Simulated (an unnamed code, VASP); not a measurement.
# Gd in VASP and in the unnamed code

```
CELL_PARAMETERS angstrom
-1.91377 1.91377 1.91377
1.91377 -1.91377 1.91377
1.91377 1.91377 -1.91377
ATOMIC_POSITIONS crystal
Gd 0.00000 0.00000 0.00000
```

Change from the starting cell: volume scaled by 0.84, LAPW.

Alike in both runs: task single point; functional PBE; k mesh 15 × 15 × 15; occupations fermi-dirac, width 0.08 eV; collinear spin.

|  | VASP | unnamed code |
| --- | --- | --- |
| version | VASP 6.6.1 | unnamed code |
| potentials or method | VASP PAW PBE potentials, release 64 (Gd), cutoff 520 eV | all-electron LAPW, scalar-relativistic |

|  | VASP | unnamed code | unnamed code less VASP |
| --- | --- | --- | --- |
| pressure (GPa) | 7.5 | 7.3 | -0.22 |
| net moment per atom (μB) | 7.57 | 7.57 | -0.005 |
| size of the moment on the site where the two differ most (μB) | 7.01 | 7.41 | +0.398 |

Site moments also hang on the region over which each program counts them. The unnamed code ran all-electron here, and VASP with PAW potentials.

Spin-orbit coupling is off throughout.

Run times:

|  | VASP | unnamed code |
| --- | --- | --- |
| wall time | not given | 41 s |
| run on | 1 core | 1 thread |
| processor | virtual AMD Turin | Arm Neoverse V1 |
| launch command | `mpirun -np 1 vasp_std > vasp.out` | `dft run input.yaml --threads 1 --pin off --max-ram 3072MiB --backend cpu --events-out ev --progress --plain --runs-dir out` |

Each time is that of a single run on a shared host, so it is rough. A run may also have computed things that aren't shown. The unnamed code was a development build.
